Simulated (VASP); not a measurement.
Here is a VASP 6.6.1 calculation.

File INCAR:

```
SYSTEM = CaPtC4N4
PREC = Accurate
ENCUT = 700
EDIFF = 1E-6
ISMEAR = 0
SIGMA = 0.02
LREAL = .False.
LASPH = .True.
NELM = 120
ALGO = Normal
ISIF = 2
LWAVE = .False.
LCHARG = .True.
GGA = PE
LELF = .True.
LVHAR = .True.
NBANDS = 43
GGA_COMPAT = .False.
```

KPOINTS

```
regular mesh
0
Gamma
  4 4 4
  0 0 0
```

POSCAR

```
CaPtC4N4
1.0
    3.8884553401     -4.0604610553      0.0000000000
    3.8884553401      4.0604610553      0.0000000000
    0.0000000000      0.0000000000      7.8161020681
Ca Pt C N
1 1 4 4
Direct
    0.0000000000      0.0000000000      0.0000000000
    0.5000000000      0.5000000000      0.5000000000
    0.2254248147      0.7745751853      0.7797785343
    0.7745751853      0.2254248147      0.2202214657
    0.2254248147      0.7745751853      0.2202214657
    0.7745751853      0.2254248147      0.7797785343
    0.3295705062      0.6704294938      0.6766026083
    0.6704294938      0.3295705062      0.3233973917
    0.3295705062      0.6704294938      0.3233973917
    0.6704294938      0.3295705062      0.6766026083
```

Potentials or basis: VASP PAW PBE potentials, release 64 (Ca_sv, Pt_sv_GW, C, N).

Launch:

```bash
$ cat potpaw_PBE.64/Ca_sv/POTCAR potpaw_PBE.64/Pt_sv_GW/POTCAR potpaw_PBE.64/C/POTCAR potpaw_PBE.64/N/POTCAR > POTCAR
$ mpirun -np 1 vasp_std > vasp.out
```

Problem. Estimate the pressure.

Solution. 0.2 GPa.

Problem. Estimate the band gap on the k mesh.

Solution. 3.85 eV (least direct gap 3.91 eV).

Problem. Estimate the largest force.

Solution. 0.358 eV/Å.

Forces on the atoms (eV/Å):
```
Ca   0.000  0.000  0.000
Pt   0.000  0.000  0.000
C    0.000  0.242  0.230
C    0.000 -0.242 -0.230
C    0.000  0.242 -0.230
C    0.000 -0.242  0.230
N    0.000 -0.260 -0.246
N    0.000  0.260  0.246
N    0.000 -0.260  0.246
N    0.000  0.260 -0.246
```

Caveat: spin-orbit coupling is left out, which moves the levels of the heavy elements. A k mesh can miss the band edges.

The PBE single point behind this (10 atoms in its input) took 7.3 min (wall time) on one MPI rank of Intel Xeon Platinum 8375C (Ice Lake). The host was shared with other jobs.
